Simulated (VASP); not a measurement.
## MgTe: elastic constants with r2SCAN

MgTe:

```
CELL_PARAMETERS angstrom
0.00000 3.04122 3.04122
3.04122 0.00000 3.04122
3.04122 3.04122 0.00000
ATOMIC_POSITIONS crystal
Mg 0.00000 0.00000 0.00000
Te 0.25000 0.25000 0.25000
```

```yaml
Program: VASP 6.6.1
Task: elastic constants
Functional: r2SCAN
Potentials_or_basis: VASP PAW PBE potentials, release 64 (Mg, Te)
Cutoff: 660 eV
k_mesh: 8 × 8 × 8
Occupations: gaussian, width 0.01 eV
Spin: no spin polarisation
Dipole_correction: no
Ions_in_elastic_constants: relaxed
Further_INCAR_settings: ALGO = Normal; EDIFF = 1e-08; NBANDS = 11; IBRION = 6; POTIM = 0.015; NSW = 1; ISIF = 3
```

```json
{
 "Elastic constants C11, C12, C44": "80, 73, 14 GPa",
 "Voigt bulk modulus": "75 GPa",
 "Highest phonon frequency at Γ, LO-TO splitting left out": "311 cm⁻¹"
}
```

Phonon frequencies in cm⁻¹ (negative: imaginary):
```
              q point        frequencies
(0.000, 0.000, 0.000)  0 0 0 311 311 311
```

Elastic tensor in Voigt notation (GPa, in the Cartesian axes of the cell as first typed):
```
80 73 73  0  0  0
73 80 73  0  0  0
73 73 80  0  0  0
 0  0  0 14  0  0
 0  0  0  0 14  0
 0  0  0  0  0 14
```

Clamped-ion elastic tensor (GPa):
```
80 73 73  0  0  0
73 80 73  0  0  0
73 73 80  0  0  0
 0  0  0 62  0  0
 0  0  0  0 62  0
 0  0  0  0  0 62
```

Run time: 38 min on 1 thread of Intel(R) Xeon(R) 6975P-C (Granite Rapids), with other jobs on the host, peak memory 0.39 GiB.

Note on the elastic constants: the cell is under a pressure of 9.9 GPa, the mean of the first three numbers on OUTCAR's first "in kB" line. VASP's IBRION = 6 tables leave the pressure out of the nine constants of the upper-left block (C11, C12, …, C33). This is a convention, and it matters only for a stressed cell: the moduli and the test of stability need the slopes of stress against strain, which include it. So 9.9 GPa was added to those nine, and the others, such as C44, are unchanged. That makes C11 80 GPa in place of 70, and the Voigt bulk modulus 75 GPa in place of 65.

Caveat: the cell is under stress, which shifts elastic constants; the PAW data sets were made with another functional, which shifts forces and pressure a little.
